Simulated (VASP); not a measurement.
Runs of VASP 6.6.1 on Be3BiSb. The structure is that of space group Pm-3m (No. 221), or close to it. The cells are those of the table. 

```tsv
cell	gap on the mesh (eV)	pressure (GPa)
a = 5.156 Å, 5 atoms	none	(a)
a = 4.654 Å, 5 atoms	none	0.6
a = 5.300 Å, 5 atoms	none	-9.4
a = 4.786 Å, 5 atoms	none	-3.6
```

Alike in all rows: task single point; level PBEsol; potentials or basis VASP PAW PBE potentials, release 64 (Bi_d, Sb, Be); no spin polarisation; k mesh 4 × 4 × 4; cutoff (eV) 600; smearing gaussian 0.05 eV.

Q: Estimate the missing entries.

A: (a) -9.1.

Caveats: the PAW data sets were made with another functional, which shifts forces and pressure a little; spin-orbit coupling is left out, which moves the levels of the heavy elements; the cell stands under tension (at least some runs).

A k mesh can miss the band edges, and the runs leave out spin-orbit coupling on Bi, Sb.

A gap of «none» marks levels without a gap at the run's occupations.

Timing: 4 timed runs behind this (PBEsol single point; inputs of 5 atoms) took 53 s to 1.7 min of wall time each, on one MPI rank of Intel Xeon 8259CL. Launch command: `mpirun -np 1 vasp_std > vasp.out`. The hosts were shared with other jobs.
